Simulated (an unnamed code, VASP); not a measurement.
**One calculation of NaF, two programs**

```
Na F
1.0
     0.00000    2.32330    2.32330
     2.32330    0.00000    2.32330
     2.32330    2.32330    0.00000
Na F
1 1
Direct
  0.00000 0.00000 0.00000
  0.50000 0.50000 0.50000
```

Alike in both runs: task single point; functional HSE06; k mesh 6 × 6 × 6; occupations gaussian, width 0.05 eV; no spin polarisation.

|  | VASP | unnamed code |
| --- | --- | --- |
| version | VASP 6.6.1 | unnamed code |
| potentials or method | VASP PAW PBE potentials, release 64 (Na_pv, F) | scalar-relativistic, plane waves, PAW |
| plane-wave cutoff (eV) | 520 | 420 |
| valence electrons in the cell | 14 | 16 |

|  | VASP | unnamed code | unnamed code less VASP |
| --- | --- | --- | --- |
| gap on the k mesh at the Fermi level (eV) | 8.40 | 8.43 | +0.030 |
| least direct gap on the mesh (eV) | 8.40 | 8.43 | +0.030 |
| pressure (GPa) | -0.2 | -0.3 | -0.09 |

With one functional, cell and mesh, what is left measures potentials, basis and numerics. VASP's potentials hold 14 valence electrons a cell and the unnamed code's 16, so a difference there can come from the potentials and not from the codes. The unnamed code's warnings: stress exchange threshold loose, stress scf threshold loose.

How long it took:

|  | VASP | unnamed code |
| --- | --- | --- |
| wall time | not given | 3.5 s |
| run on | 1 core | 4 threads |
| processor | AMD EPYC 7R43 (Zen 3) | Arm Neoverse V2 |
| launch command | `mpirun -np 1 vasp_std > vasp.out` | `dft run input.yaml --threads 4 --pin off --max-ram 8192MiB --backend cpu --events-out ev --progress --plain --runs-dir out` |

Each run was timed once on a host shared with other jobs, which can slow it. A time includes anything else that the run computed. The unnamed code was a development build.
